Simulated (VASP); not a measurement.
Te2Mo, 3 atoms in the cell. The cell holds a slab with vacuum, 3 atoms: a = 3.419 Å, b = 3.419 Å, c = 31.534 Å, α = 90.00°, β = 90.00°, γ = 120.00°.  This cell differs from its parent crystal: strain -4.0%.

* Program: VASP 6.6.1
* Task: single point
* Functional: r2SCAN
* Potentials or basis: VASP PAW PBE potentials, release 64 (Mo_sv, Te)
* Cutoff: 520 eV
* k mesh: 12 × 12 × 1
* Occupations: fermi-dirac, width 0.02 eV
* Spin: non-collinear spin, zero start, spin-orbit coupling
* Starting moments: [[0.0, 0.0, 0.0], [0.0, 0.0, 0.0], [0.0, 0.0, 0.0]] μB
* Dipole correction: yes
* Further INCAR settings: ALGO = Normal; EDIFF = 1e-06; NBANDS = 39

Potentials or basis: VASP PAW PBE potentials, release 64 (Mo_sv, Te).

Launch:

```console
$ cat potpaw_PBE.64/Mo_sv/POTCAR potpaw_PBE.64/Te/POTCAR > POTCAR
$ cp INCAR.step1 INCAR
$ mpirun -np 4 vasp_ncl > vasp.out
$ cp INCAR.step2 INCAR
$ mpirun -np 4 vasp_ncl > vasp.out
```

Hardware: 4 MPI ranks on Oxide Virtual Turin-like Processor, with other jobs on the host.

Q: How long does it take, and how much memory?

A: Wall time 58 min on 4 MPI ranks on Oxide Virtual Turin-like Processor, with other jobs on the host, peak memory 2 GiB a rank. Counts: k points 31.
